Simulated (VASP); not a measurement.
**CdTe: relaxation of the atoms with LDA**

The system is CdTe.

```
CELL_PARAMETERS angstrom
0.01576 3.22064 3.18295
3.22064 0.01576 3.18295
3.23640 3.23640 0.00000
ATOMIC_POSITIONS crystal
Cd 0.00109 0.00109 0.99891
Te 0.24891 0.24891 0.25109
```

This cell differs from its parent crystal: strained cell.

| Item | Value |
| --- | --- |
| Program | VASP 6.6.1 |
| Task | relaxation of the atoms |
| Functional | LDA |
| Potentials or basis | VASP PAW LDA potentials, release 64 (Cd, Te) |
| Cutoff | 450 eV |
| k mesh | 6 × 6 × 6 |
| Occupations | gaussian, width 0.02 eV |
| Spin | no spin polarisation |
| Dipole correction | no |
| Further INCAR settings | ALGO = Normal; EDIFF = 1e-07; IBRION = 2; EDIFFG = -0.002; NSW = 60 |

```yaml
Energy_gained_by_relaxing: 0.0 meV/atom
Ionic_steps: 3
Pressure_after_relaxing: 0.0 GPa
Band_gap_on_the_k_mesh: 0.62 eV
```

Stress tensor (GPa, compression positive):
```
-0.04 -0.21  0.00
-0.21 -0.04  0.00
 0.00  0.00  0.17
```

Final structure:
```xyz
2
Lattice="0.0158 3.2206 3.1830 3.2206 0.0158 3.1830 3.2364 3.2364 0.0000" Properties=species:S:1:pos:R:3 pbc="T T T"
Cd    3.2364    3.2364    0.0065
Te    1.6182    1.6182    1.5850
```

Levels at points of the mesh, in eV from the valence-band top:
| k point | band 6 | band 7 | band 8 | band 9 | band 10 | band 11 | band 12 | band 13 |
| --- | --- | --- | --- | --- | --- | --- | --- | --- |
| (0.00, 0.00, 0.00) | -8.14 | -0.06 | -0.01 | 0.00 | 0.62 | 4.41 | 4.45 | 4.50 |
| (0.50, 0.00, 0.00) | -7.77 | -4.69 | -0.92 | -0.83 | 1.62 | 4.99 | 5.08 | 6.84 |
| (0.50, 0.50, 0.00) | -7.61 | -4.52 | -2.10 | -2.01 | 2.29 | 2.48 | 8.84 | 9.10 |
| (0.00, 0.00, 0.50) | -7.78 | -4.71 | -0.86 | -0.83 | 1.69 | 5.04 | 5.11 | 6.86 |
| (0.50, 0.00, 0.50) | -7.63 | -4.57 | -2.01 | -2.00 | 2.36 | 2.55 | 8.73 | 9.08 |

It took 43 s on 1 thread of Oxide Virtual Turin-like Processor (shared host), peak memory 0.14 GiB.

Caveat: the cell differs from its parent crystal (strained cell); semilocal functionals underestimate gaps, and a narrow one can read as zero; spin-orbit coupling is left out, which moves the levels of the heavy elements.
